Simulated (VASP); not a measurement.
# F2 in VASP: single point with LDA

Aim: the single point of F2 with LDA.

Everything below comes from runs of VASP 6.6.1. Logs are shortened: lines on timing, memory, paths and dates and some standing lists are left out, and cuts for length are marked.

### Step 1. The cell of the first run

The cell holds a molecule in a box, 2 atoms: a = 12.000 Å, b = 12.300 Å, c = 12.600 Å, α = 90.00°, β = 90.00°, γ = 90.00°.

### Step 2. Single point, LDA, non-collinear spin, zero start, spin-orbit coupling

INCAR

```
ALGO = Normal
EDIFF = 1E-6
ENCUT = 520
GGA = CA
GGA_COMPAT = F
ISIF = 2
ISMEAR = -1
LASPH = T
LCHARG = F
LNONCOLLINEAR = T
LORBIT = 11
LORBMOM = T
LREAL = F
LSORBIT = T
LWAVE = F
MAGMOM = 0 0 0 0 0 0
NBANDS = 26
NELM = 200
NELMDL = -8
PREC = Accurate
SIGMA = 0.01
```

KPOINTS

```
k-points
0
Gamma
  1 1 1
```

POSCAR

```
F
1.0
   12.0000000000      0.0000000000      0.0000000000
    0.0000000000     12.3000000000      0.0000000000
    0.0000000000      0.0000000000     12.6000000000
F
2
Direct
    0.5000000000      0.5000000000      0.4450750300
    0.5000000000      0.5000000000      0.5549249700
```

Potentials or basis: VASP PAW LDA potentials, release 64 (F).

Run with:

```bash
> cat potpaw_LDA.64/F/POTCAR > POTCAR
> mpirun -np 1 vasp_ncl > vasp.out
```

OUTCAR:

```text
EDIFF = 1E-6
   ENCUT = 520
   GGA = CA
   ISIF = 2
   ISMEAR = -1
   LASPH = T
   LNONCOLLINEAR = T
   LORBIT = 11
   LREAL = F
   LSORBIT = T
   NELM = 200
   NELMDL = -8
   PREC = Accurate

 ion  position               nearest neighbor table
   1  0.500  0.500  0.445-   2 1.38
   2  0.500  0.500  0.555-   1 1.38

  LATTYP: Found a simple orthorhombic cell.
 ALAT       =    12.0000000000
 B/A-ratio  =     1.0250000000
 C/A-ratio  =     1.0500000000

  Lattice vectors:

 A1 = (  12.0000000000,   0.0000000000,   0.0000000000)
 A2 = (   0.0000000000,  12.3000000000,   0.0000000000)
 A3 = (   0.0000000000,   0.0000000000,  12.6000000000)

Analysis of symmetry for initial positions (statically):
=====================================================================
 Subroutine PRICEL returns:
 Original cell was already a primitive cell.

 Routine SETGRP: Setting up the symmetry group for a
 simple orthorhombic supercell.

 Subroutine GETGRP returns: Found  8 space group operations
 (whereof  8 operations were pure point group operations)
 out of a pool of  8 trial point group operations.

The static configuration has the point symmetry D_2h.

Analysis of symmetry for dynamics (positions and initial velocities):
=====================================================================
 Subroutine PRICEL returns:
 Original cell was already a primitive cell.

 Routine SETGRP: Setting up the symmetry group for a
 simple orthorhombic supercell.

 Subroutine GETGRP returns: Found  8 space group operations
 (whereof  8 operations were pure point group operations)
 out of a pool of  8 trial point group operations.

The dynamic configuration has the point symmetry D_2h.

Analysis of structural, dynamic, and magnetic symmetry:
=====================================================================
 Subroutine PRICEL returns:
 Original cell was already a primitive cell.

 Routine SETGRP: Setting up the symmetry group for a
 simple orthorhombic supercell.

 Subroutine GETGRP returns: Found  8 space group operations
 (whereof  8 operations were pure point group operations)
 out of a pool of  8 trial point group operations.

The overall configuration has the point symmetry D_2h.

 Subroutine INISYM returns: Found  8 space group operations
 (whereof  8 operations are pure point group operations),
 and found     1 'primitive' translations

----------------------------------------------------------------------------------------

                                     Primitive cell

  volume of cell :    1859.7600

  direct lattice vectors                    reciprocal lattice vectors
    12.000000000  0.000000000  0.000000000     0.083333333  0.000000000  0.000000000
     0.000000000 12.300000000  0.000000000     0.000000000  0.081300813  0.000000000
     0.000000000  0.000000000 12.600000000     0.000000000  0.000000000  0.079365079

  length of vectors
    12.000000000 12.300000000 12.600000000     0.083333333  0.081300813  0.079365079

  position of ions in fractional coordinates (direct lattice)
     0.500000000  0.500000000  0.445075030
     0.500000000  0.500000000  0.554924970

  ion indices of the primitive-cell ions
   primitive index   ion index
                 1           1
                 2           2

----------------------------------------------------------------------------------------

 KPOINTS: k-points

Automatic generation of k-mesh.
 Grid dimensions read from file:
 generate k-points for:    1    1    1

 Generating k-lattice:

  Cartesian coordinates                     Fractional coordinates (reciprocal lattice)
     0.083333333  0.000000000  0.000000000     1.000000000  0.000000000  0.000000000
     0.000000000  0.081300813  0.000000000     0.000000000  1.000000000  0.000000000
     0.000000000  0.000000000  0.079365079     0.000000000  0.000000000  1.000000000

  Length of vectors
     0.083333333  0.081300813  0.079365079

  Shift w.r.t. Gamma in fractional coordinates (k-lattice)
     0.000000000  0.000000000  0.000000000

 Subroutine IBZKPT returns following result:
 ===========================================

 Found      1 irreducible k-points:

 Following reciprocal coordinates:
            Coordinates               Weight
  0.000000  0.000000  0.000000      1.000000
   k-points           NKPTS =      1   k-points in BZ     NKDIM =      1   number of bands    NBANDS=     26
   number of dos      NEDOS =    301   number of ions     NIONS =      2
   total plane-waves  NPLWV = 829440
   dimension x,y,z NGX =    90 NGY =   96 NGZ =   96
   dimension x,y,z NGXF=   180 NGYF=  192 NGZF=  192
   ions per type =               2
   NGX,Y,Z   is equivalent  to a cutoff of  12.47, 12.98, 12.67 a.u.
   NGXF,Y,Z  is equivalent  to a cutoff of  24.94, 25.95, 25.33 a.u.
 SYSTEM =  unknown system
   PREC   = accura    normal or accurate (medium, high low for compatibility)
   ISTART =      0    job   : 0-new  1-cont  2-samecut
   ICHARG =      2    charge: 1-file 2-atom 10-const
   ISPIN  =      1    spin polarized calculation?
   LNONCOLLINEAR =      T non collinear calculations
   LSORBIT =      T    spin-orbit coupling
   LASPH  =      T    aspherical Exc in radial PAW
   ENCUT  =  520.0 eV  38.22 Ry    6.18 a.u.  22.31 22.87 23.43*2*pi/ulx,y,z
   NELM   =    200;   NELMIN=  2; NELMDL= -8     # of ELM steps
   EDIFF  = 0.1E-05   stopping-criterion for ELM
   LREAL  =      F    real-space projection
   EDIFFG = 0.1E-04   stopping-criterion for IOM
   NSW    =      0    number of steps for IOM
   IBRION =     -1    ionic relax: 0-MD 1-quasi-New 2-CG
   NFREE  =      0    steps in history (QN), initial steepest desc. (CG)
   ISIF   =      2    stress and relaxation
   ISYM   =      2    0-nonsym 1-usesym 2-fastsym
   POTIM  = 0.5000    time-step for ionic-motion
   TEBEG  =    0.0;   TEEND  =   0.0 temperature during run
   PSTRESS=    0.0 pullay stress
   NELECT =      14.0000    total number of electrons
   NUPDOWN=      -1.0000    fix difference up-down
   EMIN   =  10.00;   EMAX   =-10.00  energy-range for DOS
   EFERMI =   0.00;   METHOD = LEGACY
   ISMEAR =    -1;   SIGMA  =   0.01  broadening in eV -4-tet -1-fermi 0-gaus
   EFERMI_NEDOS =   21; number of points for ismear=-14 and -15
   IALGO  =     38    algorithm
   IMIX   =      4    mixing-type and parameters
     AMIX     =   0.40;   BMIX     =  1.00
     AMIX_MAG =   1.60;   BMIX_MAG =  1.00
  volume/ion in A,a.u.               =     929.88      6275.14
  Fermi-wavevector in a.u.,A,eV,Ry     =   0.320847  0.606314  1.400625  0.102943
  Thomas-Fermi vector in A             =   1.207823
   LORBIT       =     11    0 simple, 1 ext, 2 COOP (PROOUT), +10 PAW based schemes
   GGA     = CA    functional components
   LHFCALC =     F    Hartree Fock is set to
   AEXX    =    0.0000 exact exchange contribution
   IVDW    =     0    specifies the selected vdW correction
   LEPSILON=     F    determine dielectric tensor
   LRPA    =     F    only Hartree local field effects (RPA)
  energy-cutoff  :      520.00
  volume of cell :     1859.76
 maximum number of plane-waves:    100166
 NGX is ok and might be reduce to    90

 number of electron      13.9999997 magnetization       0.0000000      0.0000000      0.0000000

 number of electron      13.9999997 magnetization      -0.0000000     -0.0000000     -0.0000000

 number of electron      13.9999997 magnetization       0.0000000     -0.0000000     -0.0000000

 number of electron      13.9999997 magnetization       0.0000000      0.0000000     -0.0000000

 Free energy of the ion-electron system (eV)
  ---------------------------------------------------
  ext. energy  EPLUGINS =         0.00000000
  ---------------------------------------------------
  free energy    TOTEN  =        -4.09990767 eV

  energy without entropy =       -4.09990767  energy(sigma->0) =       -4.09990767

 E-fermi :  -9.1613     XC(G=0):  -0.3016

 val. band max:       -9.4180090112   @ k =   0.0000   0.0000   0.0000
 cond. band min:      -5.7400057519   @ k =   0.0000   0.0000   0.0000
 fundamental gap:      3.6780032594
 Fermi energy:        -9.1613287516

 k-point     1 :       0.0000    0.0000    0.0000
  band No.  band energies     occupation
      1     -34.3194      1.00000
      2     -34.3194      1.00000
      3     -27.2084      1.00000
      4     -27.2084      1.00000
      5     -15.7766      1.00000
      6     -15.7766      1.00000
      7     -13.1775      1.00000
      8     -13.1775      1.00000
      9     -13.1388      1.00000
     10     -13.1388      1.00000
     11      -9.4650      1.00000
     12      -9.4650      1.00000
     13      -9.4180      1.00000
     14      -9.4180      1.00000
     15      -5.7400      0.00000
     16      -5.7400      0.00000
     17      -0.1979      0.00000
     18      -0.1979      0.00000
     19       0.6141      0.00000
     20       0.6141      0.00000
     21       0.8121      0.00000
     22       0.8121      0.00000
     23       0.8640      0.00000
     24       0.9087      0.00000
     25       0.9592      0.00000
     26       0.9592      0.00000

------------------------ aborting loop because EDIFF is reached ----------------------------------------

  FORCE on cell =-STRESS in cart. coord.  units (eV):
  Direction    XX          YY          ZZ          XY          YZ          ZX
  --------------------------------------------------------------------------------------
  -------------------------------------------------------------------------------------
  Total       -0.1103798     -0.1114804      0.7407654     -0.0000000      0.0000000      0.0000000
  in kB       -0.0950919     -0.0960400      0.6381670     -0.0000000      0.0000000      0.0000000
  external PRESSURE =       0.1490117 kB  Pullay stress =       0.0000000 kB

 VOLUME and BASIS-vectors are now :
 -----------------------------------------------------------------------------
  energy-cutoff  :      520.00
  volume of cell :     1859.76
      direct lattice vectors                 reciprocal lattice vectors
    12.000000000  0.000000000  0.000000000     0.083333333  0.000000000  0.000000000
     0.000000000 12.300000000  0.000000000     0.000000000  0.081300813  0.000000000
     0.000000000  0.000000000 12.600000000     0.000000000  0.000000000  0.079365079

 POSITION                                       TOTAL-FORCE (eV/Angst)
 -----------------------------------------------------------------------------------
      6.00000      6.15000      5.60795         0.000000     -0.000000     -0.601970
      6.00000      6.15000      6.99205         0.000000      0.000000      0.601970
 -----------------------------------------------------------------------------------
    total drift:                                0.000000     -0.000000      0.000000

  FREE ENERGIE OF THE ION-ELECTRON SYSTEM (eV)
  ---------------------------------------------------
  free  energy   TOTEN  =        -4.0999076662 eV

  energy  without entropy=       -4.0999076662  energy(sigma->0) =       -4.09990767

 orbital moment (x)

 # of ion     p       tot
 --------------------------------
  1        -0.000  -0.000
  2        -0.000  -0.000
 --------------------------------
           -0.000  -0.000

 orbital moment (y)

 # of ion     p       tot
 --------------------------------
  1         0.000   0.000
  2         0.000   0.000
 --------------------------------
            0.000   0.000

 orbital moment (z)

 # of ion     p       tot
 --------------------------------
  1         0.000   0.000
  2         0.000   0.000
 --------------------------------
            0.000   0.000

 Spin-Orbit-Coupling matrix elements

 Ion:    1  E_soc:     -0.0005094
 l=   1
     0.0000000    -0.0001015    -0.0000517
    -0.0001015     0.0000000    -0.0001015
    -0.0000517    -0.0001015     0.0000000
 l=   2
     0.0000000     0.0000000     0.0000000     0.0000000     0.0000000
     0.0000000     0.0000000     0.0000000     0.0000000     0.0000000
     0.0000000     0.0000000     0.0000000     0.0000000     0.0000000
     0.0000000     0.0000000     0.0000000     0.0000000     0.0000000
     0.0000000     0.0000000     0.0000000     0.0000000     0.0000000
 l=   3
     0.0000000     0.0000000     0.0000000     0.0000000     0.0000000     0.0000000     0.0000000
     0.0000000     0.0000000     0.0000000     0.0000000     0.0000000     0.0000000     0.0000000
     0.0000000     0.0000000     0.0000000     0.0000000     0.0000000     0.0000000     0.0000000
     0.0000000     0.0000000     0.0000000     0.0000000     0.0000000     0.0000000     0.0000000
     0.0000000     0.0000000     0.0000000     0.0000000     0.0000000     0.0000000     0.0000000
     0.0000000     0.0000000     0.0000000     0.0000000     0.0000000     0.0000000     0.0000000
     0.0000000     0.0000000     0.0000000     0.0000000     0.0000000     0.0000000     0.0000000

 Ion:    2  E_soc:     -0.0005094
 l=   1
     0.0000000    -0.0001015    -0.0000517
    -0.0001015     0.0000000    -0.0001015
    -0.0000517    -0.0001015     0.0000000
 l=   2
     0.0000000     0.0000000     0.0000000     0.0000000     0.0000000
     0.0000000     0.0000000     0.0000000     0.0000000     0.0000000
     0.0000000     0.0000000     0.0000000     0.0000000     0.0000000
     0.0000000     0.0000000     0.0000000     0.0000000     0.0000000
     0.0000000     0.0000000     0.0000000     0.0000000     0.0000000
 l=   3
     0.0000000     0.0000000     0.0000000     0.0000000     0.0000000     0.0000000     0.0000000
     0.0000000     0.0000000     0.0000000     0.0000000     0.0000000     0.0000000     0.0000000
     0.0000000     0.0000000     0.0000000     0.0000000     0.0000000     0.0000000     0.0000000
     0.0000000     0.0000000     0.0000000     0.0000000     0.0000000     0.0000000     0.0000000
     0.0000000     0.0000000     0.0000000     0.0000000     0.0000000     0.0000000     0.0000000
     0.0000000     0.0000000     0.0000000     0.0000000     0.0000000     0.0000000     0.0000000
     0.0000000     0.0000000     0.0000000     0.0000000     0.0000000     0.0000000     0.0000000

 total charge

# of ion       s       p       d       tot
------------------------------------------
    1        1.756   4.128   0.000   5.884
    2        1.756   4.128   0.000   5.884
--------------------------------------------------
tot          3.512   8.257   0.000  11.769

 magnetization (x)

# of ion       s       p       d       tot
------------------------------------------
    1       -0.000   0.000   0.000  -0.000
    2       -0.000   0.000   0.000  -0.000
--------------------------------------------------
tot         -0.000   0.000   0.000  -0.000

 magnetization (y)

# of ion       s       p       d       tot
------------------------------------------
    1        0.000   0.000   0.000   0.000
    2        0.000   0.000   0.000   0.000
--------------------------------------------------
tot          0.000   0.000   0.000   0.000

 magnetization (z)

# of ion       s       p       d       tot
------------------------------------------
    1        0.000  -0.000   0.000  -0.000
    2        0.000  -0.000   0.000  -0.000
--------------------------------------------------
tot          0.000  -0.000   0.000  -0.000
```

Wall time 5.2 min (1 thread of Intel Xeon 8481C, shared host); peak memory 2.8 GiB.

Results:

* Free energy: -4.0999 eV
* Largest force: 0.602 eV/Å
* Net moment: 0.00 μB per cell
* Valence electrons inside the program's atomic spheres: F 5.88

Forces on the atoms (eV/Å):
```
F    0.000  0.000 -0.602
F    0.000  0.000  0.602
```

Moments on the atoms (μB; x, y, z):
```
F   0.00 0.00 0.00
F   0.00 0.00 0.00
```
